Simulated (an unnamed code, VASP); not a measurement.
# Bi2F3 in VASP and in the unnamed code

```
Bi F
1.0
     3.61558    2.08746    4.47624
    -3.61558    2.08746    4.47624
     0.00000   -4.17491    4.47624
Bi F
4 6
Direct
  0.88744 0.88744 0.88744
  0.61256 0.61256 0.61256
  0.11256 0.11256 0.11256
  0.38744 0.38744 0.38744
  0.09166 0.40834 0.75000
  0.75000 0.09166 0.40834
  0.40834 0.75000 0.09166
  0.90834 0.59166 0.25000
  0.25000 0.90834 0.59166
  0.59166 0.25000 0.90834
```

Alike in both runs: functional PBE; k mesh 6 × 6 × 6; occupations gaussian, width 0.1 eV; no spin polarisation.

The unnamed code relaxed the structure, and its values are those at the end. VASP's run is a single point on that final structure, the one shown.

```csv
,VASP,unnamed code
version,VASP 6.6.1,unnamed code
potentials or method,"VASP PAW PBE potentials, release 64 (Bi_d, F)","scalar-relativistic, plane waves, PAW"
plane-wave cutoff (eV),520,420
valence electrons in the cell,102,102
```

|  | VASP | unnamed code | unnamed code less VASP |
| --- | --- | --- | --- |
| gap on the k mesh at the Fermi level (eV) | none | none | - |
| pressure (GPa) | -0.2 | 0.0 | +0.15 |
| rms of the force components (eV/Å) | 0.007 | 0.002 | -0.0052 |

A gap of «none» marks a metal or a gap that the smearing closes.

Spin-orbit coupling is off throughout.

Run times:

|  | VASP | unnamed code |
| --- | --- | --- |
| wall time | not given | 55 s |
| run on | 1 core | 1 thread |
| processor | Intel Xeon 6975P-C (Granite Rapids) | Intel Xeon 6975P-C (Granite Rapids) |
| launch command | `mpirun -np 1 vasp_std > vasp.out` | `dft run input.yaml --threads 1 --pin off --max-ram 2560MiB --backend cpu --events-out ev --progress --plain --runs-dir out` |

Each time is that of a single run on a host shared with other jobs, which can slow it. The unnamed code's time covers its whole relaxation, of 5 steps. The unnamed code was a development build.
